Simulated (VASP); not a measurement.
# KI (Fm-3m) in VASP: single point with LDA

Aim: the single point of KI with LDA.

Program: VASP 6.6.1. These are calculated values, not measurements. Logs are shortened: lines on timing, memory, paths and dates and some standing lists are left out, and cuts for length are marked.

## (1) The cell of the first run

Symmetry: Fm-3m, No. 225, cubic system. The conventional cell has a = 7.049 Å, b = 7.049 Å, c = 7.049 Å, α = 90.00°, β = 90.00°, γ = 90.00°. K (site symmetry m-3m) has 6 I at 3.52 Å within 4.6 Å. I (site symmetry m-3m) has 6 K at 3.52 Å within 4.6 Å.

## (2) Single point, LDA

INCAR reads:

```
ALGO     = Normal         # electronic algorithm
EDIFF    = 1E-6           # SCF threshold, eV
ENCUT    = 500            # plane-wave cutoff, eV
GGA      = CA             # functional
GGA_COMPAT= False        
ISIF     = 2              # what is computed and relaxed
ISMEAR   = 0              # smearing method
LASPH    = True           # aspherical terms in the spheres
LCHARG   = True           # write CHGCAR
LELF     = True           # ELF
LREAL    = False          # projectors in reciprocal space
LVHAR    = True         
LWAVE    = False          # write WAVECAR
NBANDS   = 15             # bands
NELM     = 120            # most SCF steps
PREC     = Accurate       # precision mode
SIGMA    = 0.1            # smearing width, eV
```

KPOINTS reads:

```
k-points
0
Gamma
  4 4 4
```

POSCAR reads:

```
KI
1.0
    0.0000000000      3.5245500000      3.5245500000
    3.5245500000      0.0000000000      3.5245500000
    3.5245500000      3.5245500000      0.0000000000
K I
1 1
Direct
    0.0000000000      0.0000000000      0.0000000000
    0.5000000000      0.5000000000      0.5000000000
```

Potentials or basis: VASP PAW LDA potentials, release 64 (K_sv, I).

Launch:

```
$ cat potpaw_LDA.64/K_sv/POTCAR potpaw_LDA.64/I/POTCAR > POTCAR
$ mpirun -np 1 vasp_std > vasp.out
```

OUTCAR:

```text
EDIFF = 1E-6
   ENCUT = 500
   GGA = CA
   ISIF = 2
   ISMEAR = 0
   LASPH = True
   LREAL = False
   NELM = 120
   PREC = Accurate

 ion  position               nearest neighbor table
   1  0.000  0.000  0.000-   2 3.52   2 3.52   2 3.52   2 3.52   2 3.52   2 3.52
   2  0.500  0.500  0.500-   1 3.52   1 3.52   1 3.52   1 3.52   1 3.52   1 3.52

  LATTYP: Found a face centered cubic cell.
 ALAT       =     7.0491000000

  Lattice vectors:

 A1 = (   0.0000000000,   3.5245500000,   3.5245500000)
 A2 = (   3.5245500000,   0.0000000000,   3.5245500000)
 A3 = (   3.5245500000,   3.5245500000,   0.0000000000)

Analysis of symmetry for initial positions (statically):
=====================================================================
 Subroutine PRICEL returns:
 Original cell was already a primitive cell.

 Routine SETGRP: Setting up the symmetry group for a
 face centered cubic supercell.

 Subroutine GETGRP returns: Found 48 space group operations
 (whereof 48 operations were pure point group operations)
 out of a pool of 48 trial point group operations.

The static configuration has the point symmetry O_h .

Analysis of symmetry for dynamics (positions and initial velocities):
=====================================================================
 Subroutine PRICEL returns:
 Original cell was already a primitive cell.

 Routine SETGRP: Setting up the symmetry group for a
 face centered cubic supercell.

 Subroutine GETGRP returns: Found 48 space group operations
 (whereof 48 operations were pure point group operations)
 out of a pool of 48 trial point group operations.

The dynamic configuration has the point symmetry O_h .

 Subroutine INISYM returns: Found 48 space group operations
 (whereof 48 operations are pure point group operations),
 and found     1 'primitive' translations

----------------------------------------------------------------------------------------

                                     Primitive cell

  volume of cell :      87.5671

  direct lattice vectors                    reciprocal lattice vectors
     0.000000000  3.524550000  3.524550000    -0.141862082  0.141862082  0.141862082
     3.524550000  0.000000000  3.524550000     0.141862082 -0.141862082  0.141862082
     3.524550000  3.524550000  0.000000000     0.141862082  0.141862082 -0.141862082

  length of vectors
     4.984466411  4.984466411  4.984466411     0.245712333  0.245712333  0.245712333

  position of ions in fractional coordinates (direct lattice)
     0.000000000  0.000000000  0.000000000
     0.500000000  0.500000000  0.500000000

  ion indices of the primitive-cell ions
   primitive index   ion index
                 1           1
[... 69 lines left out ...]
   EMIN   =  10.00;   EMAX   =-10.00  energy-range for DOS
   EFERMI =   0.00;   METHOD = LEGACY
   ISMEAR =     0;   SIGMA  =   0.10  broadening in eV -4-tet -1-fermi 0-gaus
   EFERMI_NEDOS =   21; number of points for ismear=-14 and -15
   IALGO  =     38    algorithm
   IMIX   =      4    mixing-type and parameters
     AMIX     =   0.40;   BMIX     =  1.00
     AMIX_MAG =   1.60;   BMIX_MAG =  1.00
  volume/ion in A,a.u.               =      43.78       295.47
  Fermi-wavevector in a.u.,A,eV,Ry     =   0.928969  1.755497 11.741598  0.862983
  Thomas-Fermi vector in A             =   2.055202
   LORBIT       =      0    0 simple, 1 ext, 2 COOP (PROOUT), +10 PAW based schemes
   GGA     = CA    functional components
   LHFCALC =     F    Hartree Fock is set to
   AEXX    =    0.0000 exact exchange contribution
   IVDW    =     0    specifies the selected vdW correction
   LEPSILON=     F    determine dielectric tensor
   LRPA    =     F    only Hartree local field effects (RPA)
 non-spin polarized calculation
 Gauss-broadening in eV      SIGMA  =   0.10
  energy-cutoff  :      500.00
  volume of cell :       87.57
 maximum number of plane-waves:      2252
   NGX = 19   NGY = 19   NGZ = 19

 number of electron      15.9999999 magnetization

 Free energy of the ion-electron system (eV)
  ---------------------------------------------------
  ext. energy  EPLUGINS =         0.00000000
  ---------------------------------------------------
  free energy    TOTEN  =        -6.13210315 eV

  energy without entropy =       -6.13210315  energy(sigma->0) =       -6.13210315

 E-fermi :  -0.0786     XC(G=0):  -7.6518

 val. band max:       -0.5861216220   @ k =   0.0000   0.0000   0.0000
 cond. band min:       3.0435288424   @ k =   0.0000   0.0000   0.0000
 fundamental gap:      3.6296504645
 Fermi energy:        -0.0786008458

 k-point     1 :       0.0000    0.0000    0.0000
  band No.  band energies     occupation
      1     -28.7150      2.00000
      2     -12.4406      2.00000
      3     -12.4406      2.00000
      4     -12.4406      2.00000
      5     -11.1669      2.00000
      6      -0.5861      2.00000
      7      -0.5861      2.00000
      8      -0.5861      2.00000
      9       3.0435      0.00000
     10       5.6919      0.00000
     11       5.6919      0.00000
     12       5.6919      0.00000
     13       6.4553      0.00000
     14       6.4553      0.00000
[... 113 lines left out ...]
      2     -12.5026      2.00000
      3     -12.4766      2.00000
      4     -12.4766      2.00000
      5     -10.9481      2.00000
      6      -1.3549      2.00000
      7      -1.3549      2.00000
      8      -1.2255      2.00000
      9       5.6451      0.00000
     10       5.6451      0.00000
     11       5.8146      0.00000
     12       7.3612      0.00000
     13       8.0888      0.00000
     14       8.8778      0.00000
     15       9.2759      0.00000

------------------------ aborting loop because EDIFF is reached ----------------------------------------

  FORCE on cell =-STRESS in cart. coord.  units (eV):
  Direction    XX          YY          ZZ          XY          YZ          ZX
  --------------------------------------------------------------------------------------
  -------------------------------------------------------------------------------------
  Total       -0.6649064     -0.6649064     -0.6649064     -0.0000000     -0.0000000     -0.0000000
  in kB      -12.1655034    -12.1655034    -12.1655034     -0.0000000     -0.0000000     -0.0000000
  external PRESSURE =     -12.1655034 kB  Pullay stress =       0.0000000 kB

 VOLUME and BASIS-vectors are now :
 -----------------------------------------------------------------------------
  energy-cutoff  :      500.00
  volume of cell :       87.57
      direct lattice vectors                 reciprocal lattice vectors
     0.000000000  3.524550000  3.524550000    -0.141862082  0.141862082  0.141862082
     3.524550000  0.000000000  3.524550000     0.141862082 -0.141862082  0.141862082
     3.524550000  3.524550000  0.000000000     0.141862082  0.141862082 -0.141862082

 POSITION                                       TOTAL-FORCE (eV/Angst)
 -----------------------------------------------------------------------------------
      0.00000      0.00000      0.00000        -0.000000     -0.000000     -0.000000
      3.52455      3.52455      3.52455         0.000000      0.000000      0.000000
 -----------------------------------------------------------------------------------
    total drift:                                0.000000      0.000000      0.000000

  FREE ENERGIE OF THE ION-ELECTRON SYSTEM (eV)
  ---------------------------------------------------
  free  energy   TOTEN  =        -6.1321031537 eV

  energy  without entropy=       -6.1321031537  energy(sigma->0) =       -6.13210315
```

Run time: 13 s. Hardware: 1 thread of Intel Xeon 8481C, shared host; peak memory 0.17 GiB.

Results:

| Property | Result |
| --- | --- |
| Free energy | -6.1321 eV |
| Pressure | -1.2 GPa |
| Band gap on the k mesh | 3.63 eV |

Caveat: spin-orbit coupling is left out, which moves the levels of the heavy elements. Expect the measured gap to be larger: semilocal functionals such as LDA lack the derivative discontinuity.
